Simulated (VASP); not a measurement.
# Pt (Fm-3m) in VASP: further runs, part 2 of 2

VASP 6.6.1. The steps go on from the part before.

## 4. Single point, PBE

INCAR

```
SYSTEM = Pt
PREC = Accurate
ENCUT = 520
EDIFF = 1E-6
ISMEAR = -1
SIGMA = 0.1
LREAL = .FALSE.
LASPH = .TRUE.
NELM = 60
ALGO = Normal
ISIF = 2
LWAVE = .FALSE.
LCHARG = .FALSE.
GGA = PE
NBANDS = 17
```

KPOINTS

```
regular mesh
0
G
  14 10 14
  0 0 0
```

POSCAR

```
Pt
1.0
   -1.9859426440      1.9859426440      0.0000000000
    0.0000000000      0.0000000000      3.9718852880
    1.9859426440      1.9859426440      0.0000000000
Pt
2
Direct
    0.0000000000      0.0000000000      0.0000000000
    0.5000000000      0.5000000000      0.5000000000
```

Potentials or basis: VASP PAW PBE potentials, release 64 (Pt).

Run with:

```sh
> cat potpaw_PBE.64/Pt/POTCAR > POTCAR
> mpirun -np 1 vasp_std > vasp.out
```

OUTCAR:

```text
SYSTEM = Pt
   PREC = Accurate
   ENCUT = 520
   EDIFF = 1E-6
   ISMEAR = -1
   LREAL = .FALSE.
   LASPH = .TRUE.
   NELM = 60
   ISIF = 2
   GGA = PE

 ion  position               nearest neighbor table
   1  0.000  0.000  0.000-   2 2.81   2 2.81   2 2.81   2 2.81   2 2.81   2 2.81   2 2.81   2 2.81

   2  0.500  0.500  0.500-   1 2.81   1 2.81   1 2.81   1 2.81   1 2.81   1 2.81   1 2.81   1 2.81

  LATTYP: Found a simple tetragonal cell.
 ALAT       =     2.8085470212
 C/A-ratio  =     1.4142135624

  Lattice vectors:

 A1 = (   1.9859426440,  -1.9859426440,   0.0000000000)
 A2 = (   1.9859426440,   1.9859426440,   0.0000000000)
 A3 = (   0.0000000000,   0.0000000000,   3.9718852880)

Analysis of symmetry for initial positions (statically):
=====================================================================
 Subroutine PRICEL returns following result:

  LATTYP: Found a face centered cubic cell.
 ALAT       =     3.9718852880

  Lattice vectors:

 A1 = (   1.9859426440,   0.0000000000,   1.9859426440)
 A2 = (   1.9859426440,   1.9859426440,   0.0000000000)
 A3 = (   0.0000000000,   1.9859426440,   1.9859426440)

   2 primitive cells build up your supercell.

 Routine SETGRP: Setting up the symmetry group for a
 simple tetragonal supercell.

 Subroutine GETGRP returns: Found 16 space group operations
 (whereof 16 operations were pure point group operations)
 out of a pool of 16 trial point group operations.

The static configuration has the point symmetry D_4h.

Analysis of symmetry for dynamics (positions and initial velocities):
=====================================================================
 Subroutine PRICEL returns following result:

  LATTYP: Found a face centered cubic cell.
 ALAT       =     3.9718852880

  Lattice vectors:

[... 118 lines left out ...]
   ISYM   =      2    0-nonsym 1-usesym 2-fastsym
   POTIM  = 0.5000    time-step for ionic-motion
   TEBEG  =    0.0;   TEEND  =   0.0 temperature during run
   PSTRESS=    0.0 pullay stress
   NELECT =      20.0000    total number of electrons
   NUPDOWN=      -1.0000    fix difference up-down
   EMIN   =  10.00;   EMAX   =-10.00  energy-range for DOS
   EFERMI =   0.00;   METHOD = LEGACY
   ISMEAR =    -1;   SIGMA  =   0.10  broadening in eV -4-tet -1-fermi 0-gaus
   EFERMI_NEDOS =   21; number of points for ismear=-14 and -15
   IALGO  =     38    algorithm
   IMIX   =      4    mixing-type and parameters
     AMIX     =   0.40;   BMIX     =  1.00
     AMIX_MAG =   1.60;   BMIX_MAG =  1.00
  volume/ion in A,a.u.               =      15.66       105.71
  Fermi-wavevector in a.u.,A,eV,Ry     =   1.409607  2.663771 27.034676  1.986993
  Thomas-Fermi vector in A             =   2.531646
   LORBIT       =      0    0 simple, 1 ext, 2 COOP (PROOUT), +10 PAW based schemes
   GGA     = PE    functional components
   LHFCALC =     F    Hartree Fock is set to
   AEXX    =    0.0000 exact exchange contribution
   IVDW    =     0    specifies the selected vdW correction
   LEPSILON=     F    determine dielectric tensor
   LRPA    =     F    only Hartree local field effects (RPA)
 non-spin polarized calculation
  energy-cutoff  :      520.00
  volume of cell :       31.33
 maximum number of plane-waves:       888
 NGX is ok and might be reduce to    24

 number of electron      20.0000002 magnetization

 Free energy of the ion-electron system (eV)
  ---------------------------------------------------
  ext. energy  EPLUGINS =         0.00000000
  ---------------------------------------------------
  free energy    TOTEN  =       -12.26131213 eV

  energy without entropy =      -12.14875276  energy(sigma->0) =      -12.20503245

 E-fermi :  10.5521     XC(G=0): -13.2632

 val. band max:       10.5516809373   @ k =   0.4286   0.5000   0.0000
 cond. band min:      10.5582332453   @ k =   0.5000   0.5000   0.0714
 fundamental gap:      0.0065523080
 Fermi energy:        10.5520979903

 k-point     1 :       0.0000    0.0000    0.0000
  band No.  band energies     occupation
      1       0.7536      2.00000
      2       3.8823      2.00000
      3       4.3177      2.00000
      4       6.9878      2.00000
      5       6.9888      2.00000
      6       6.9888      2.00000
[... 457 lines left out ...]
      4       6.6269      2.00000
      5       7.4915      2.00000
      6       7.4915      2.00000
[... 9 lines left out ...]
     16      25.4948      0.00000
     17      27.2788      0.00000

 [... further k-points ...]
[... 5 lines left out ...]
  --------------------------------------------------------------------------------------
  -------------------------------------------------------------------------------------
  Total       -0.1181604     -0.1181604     -0.0630481      0.0000000     -0.0000000      0.0000000
  in kB       -6.0425786     -6.0425786     -3.2242017      0.0000000     -0.0000000      0.0000000
  external PRESSURE =      -5.1031197 kB  Pullay stress =       0.0000000 kB

 VOLUME and BASIS-vectors are now :
 -----------------------------------------------------------------------------
  energy-cutoff  :      520.00
  volume of cell :       31.33
      direct lattice vectors                 reciprocal lattice vectors
    -1.985942644  1.985942644  0.000000000    -0.251769608  0.251769608  0.000000000
     0.000000000  0.000000000  3.971885288     0.000000000  0.000000000  0.251769608
     1.985942644  1.985942644  0.000000000     0.251769608  0.251769608  0.000000000

 POSITION                                       TOTAL-FORCE (eV/Angst)
 -----------------------------------------------------------------------------------
      0.00000      0.00000      0.00000         0.000000      0.000000     -0.000000
      0.00000      1.98594      1.98594        -0.000000     -0.000000      0.000000
 -----------------------------------------------------------------------------------
    total drift:                               -0.000000     -0.000000      0.000000

  FREE ENERGIE OF THE ION-ELECTRON SYSTEM (eV)
  ---------------------------------------------------
  free  energy   TOTEN  =       -12.2613121334 eV

  energy  without entropy=      -12.1487527641  energy(sigma->0) =      -12.20503245
```

OSZICAR:

```text
N       E                     dE             d eps       ncg     rms          rms(c)
DAV:   1     0.103304583311E+03    0.10330E+03   -0.10316E+04  7536   0.112E+03
DAV:   2    -0.111276953573E+02   -0.11443E+03   -0.10863E+03  7954   0.244E+02
DAV:   3    -0.130107358191E+02   -0.18830E+01   -0.18571E+01  9016   0.312E+01
DAV:   4    -0.130208431743E+02   -0.10107E-01   -0.10105E-01  8615   0.242E+00
DAV:   5    -0.130209427942E+02   -0.99620E-04   -0.99618E-04  9126   0.248E-01    0.164E+01
DAV:   6    -0.123360344924E+02    0.68491E+00   -0.10841E+00  7847   0.925E+00    0.867E+00
DAV:   7    -0.122679632309E+02    0.68071E-01   -0.19095E-01  8764   0.384E+00    0.309E+00
DAV:   8    -0.122616802754E+02    0.62830E-02   -0.17569E-02  8101   0.105E+00    0.775E-01
DAV:   9    -0.122613035068E+02    0.37677E-03   -0.29228E-04  8593   0.142E-01    0.536E-02
DAV:  10    -0.122613122160E+02   -0.87092E-05   -0.72873E-06  9079   0.213E-02    0.102E-02
DAV:  11    -0.122613121334E+02    0.82576E-07   -0.15295E-07  4494   0.316E-03
   1 F= -.12261312E+02 E0= -.12205032E+02  d E =-.112559E+00
```

Run time: 52 s. Hardware: 1 thread of Intel Xeon 8481C, shared host; peak memory 0.22 GiB.

Results:

```
Free energy            : -12.2613 eV
Pressure               : -0.5 GPa
Band gap on the k mesh : zero (bands 10 and 11 overlap by 1.50 eV)
```

Levels at points of the mesh, in eV from the Fermi level:
| k point | band 8 | band 9 | band 10 | band 11 | band 12 | band 13 |
| --- | --- | --- | --- | --- | --- | --- |
| (0.00, 0.00, 0.00) | -1.54 | -0.01 | 0.45 | 0.45 | 1.85 | 8.47 |
| (0.50, 0.00, 0.00) | -2.41 | -1.63 | -1.63 | 1.77 | 1.77 | 10.49 |
| (0.00, 0.50, 0.00) | -2.00 | -2.00 | -2.00 | -0.82 | -0.82 | 16.81 |
| (0.50, 0.50, 0.00) | -0.32 | 0.03 | 0.03 | 0.03 | 0.03 | 5.55 |
| (0.50, 0.00, 0.50) | 0.45 | 0.45 | 0.45 | 1.85 | 1.85 | 8.47 |
| (0.50, 0.50, 0.50) | -1.88 | 0.45 | 0.45 | 6.86 | 6.86 | 8.09 |

Caveat: spin-orbit coupling is left out, which moves the levels of the heavy elements.

## 5. Summary

| task | cell | k mesh | cutoff (eV) | gap on the mesh (eV) | pressure (GPa) |
| --- | --- | --- | --- | --- | --- |
| single point | a = 2.809 Å, angles 60.0°, 1 atom, atomic positions A | 19 × 19 × 19 | 520 | none | -0.5 |
| relaxation of cell and atoms | relaxed from a = 2.808 Å, angles 60.0°, 1 atom, atomic positions A | 19 × 19 × 19 | 600 | none | 0.0 |
| single point | a = 2.809, b = 3.972 Å, 2 atoms, atomic positions B | 14 × 10 × 14 | 520 | none | -0.5 |

Alike in all rows: level PBE; potentials or basis VASP PAW PBE potentials, release 64 (Pt); no spin polarisation; smearing fermi-dirac 0.1 eV.

Caveats: spin-orbit coupling is left out, which moves the levels of the heavy elements.

Absolute energies hang on the potentials; compare differences alone.
